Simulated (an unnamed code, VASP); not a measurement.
Sn: VASP beside the unnamed code

```
CELL_PARAMETERS angstrom
0.00000 3.19003 3.19003
3.19003 0.00000 3.19003
3.19003 3.19003 0.00000
ATOMIC_POSITIONS crystal
Sn 0.50000 0.50000 0.50000
Sn 0.75000 0.75000 0.75000
```

Alike in both runs: task single point; functional PBE; k mesh 14 × 14 × 14; occupations fermi-dirac, width 0.1 eV; no spin polarisation.

```csv
,VASP,unnamed code
version,VASP 6.6.1,unnamed code
potentials or method,"VASP PAW PBE potentials, release 64 (Sn_d)","plane waves (420 eV) with PAW, scalar-relativistic"
plane-wave cutoff (eV),520,420
valence electrons in the cell,28,28
```

|  | VASP | unnamed code | unnamed code less VASP |
| --- | --- | --- | --- |
| pressure (GPa) | 6.1 | 6.2 | +0.06 |
